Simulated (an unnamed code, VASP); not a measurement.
**One calculation of MgCd5O6, two programs**

The input INCAR:

```
SYSTEM = MgCd5O6
  PREC = Accurate
  ENCUT = 840
  EDIFF = 1E-6
  ISMEAR = 0
  SIGMA = 0.1
  LREAL = .False.
  LASPH = .True.
  NELM = 120
  ALGO = Normal
  ISIF = 2
  LWAVE = .False.
  LCHARG = .False.
  GGA = PE
  NBANDS = 85
  GGA_COMPAT = .False.
```

KPOINTS

```
regular mesh
0
Gamma
  6 6 1
  0 0 0
```

File POSCAR:

```
MgCd5O6
1.0
    3.3029701000      0.0000000000      0.0000000000
   -1.6514850000      2.8604560000      0.0000000000
    0.0000000000      0.0000000000     16.3892462000
Mg Cd O
1 5 6
Direct
    0.0000000000      0.0000000000      0.5000000000
    0.6666667000      0.3333333000      0.6574450000
    0.3333333000      0.6666667000      0.3425550000
    0.6666667000      0.3333333000      0.1712630000
    0.0000000000      0.0000000000      0.0000000000
    0.3333333000      0.6666667000      0.8287370000
    0.3333333000      0.6666667000      0.5691900000
    0.6666667000      0.3333333000      0.4308100000
    0.0000000000      0.0000000000      0.2570790000
    0.3333333000      0.6666667000      0.0856770000
    0.6666667000      0.3333333000      0.9143230000
    0.0000000000      0.0000000000      0.7429210000
```

Input for the unnamed code:

```yaml
crystal:
  lattice:
    - [3.3029701, 0.0, 0.0]
    - [-1.651485, 2.860456, 0.0]
    - [0.0, 0.0, 16.3892462]
  atoms:
    - { symbol: Mg, position: [0.0, 0.0, 0.5] }
    - { symbol: Cd, position: [0.6666667, 0.3333333, 0.657445] }
    - { symbol: Cd, position: [0.3333333, 0.6666667, 0.342555] }
    - { symbol: Cd, position: [0.6666667, 0.3333333, 0.171263] }
    - { symbol: Cd, position: [0.0, 0.0, 0.0] }
    - { symbol: Cd, position: [0.3333333, 0.6666667, 0.828737] }
    - { symbol: O, position: [0.3333333, 0.6666667, 0.56919] }
    - { symbol: O, position: [0.6666667, 0.3333333, 0.43081] }
    - { symbol: O, position: [0.0, 0.0, 0.257079] }
    - { symbol: O, position: [0.3333333, 0.6666667, 0.085677] }
    - { symbol: O, position: [0.6666667, 0.3333333, 0.914323] }
    - { symbol: O, position: [0.0, 0.0, 0.742921] }
basis:
  ecutwfc: 420
kpoints:
  mp_grid: { grid: [6, 6, 1] }
hamiltonian:
  xc: pbe
scf:
  occupations: { method: gaussian, width: 0.1 }
  lower_state_search: "off"
output:
  forces: true
  stress: true
  eigenvalues: true
```

Alike in both runs: task single point; functional PBE; k mesh 6 × 6 × 1; occupations gaussian, width 0.1 eV; no spin polarisation.

|  | VASP | unnamed code |
| --- | --- | --- |
| version | VASP 6.6.1 | unnamed code |
| potentials or method | VASP PAW PBE potentials, release 64 (Mg_sv, Cd_sv_GW, O) | scalar-relativistic, plane waves, PAW |
| plane-wave cutoff (eV) | 840 | 420 |
| valence electrons in the cell | 146 | 146 |

|  | VASP | unnamed code | unnamed code less VASP |
| --- | --- | --- | --- |
| gap on the k mesh at the Fermi level (eV) | none | none | - |
| pressure (GPa) | -0.1 | 0.1 | +0.21 |
| rms of the force components (eV/Å) | 0.009 | 0.008 | -0.0010 |

Atom by atom the forces differ by 0.003 eV/Å (rms over components). A gap of «none» marks a metal or a gap that the smearing closes.

The k mesh is coarse, so the values compare programs but aren't converged.

How long it took:

|  | unnamed code | VASP |
| --- | --- | --- |
| wall time | 0.81 s | not given |
| run on | 4 threads | 1 core |
| processor | Intel Xeon 6975P-C (Granite Rapids) | AMD EPYC 7R13 (Zen 3) |
| launch command | `dft run input.yaml --threads 4 --pin off --max-ram 8192MiB --backend cpu --events-out ev --progress --plain --runs-dir out` | `mpirun -np 1 vasp_std > vasp.out` |

Each time is that of a single run on a host shared with other jobs, which can slow it. A run may also have computed things that aren't shown. The unnamed code was a development build. These times show the scale of the cost.
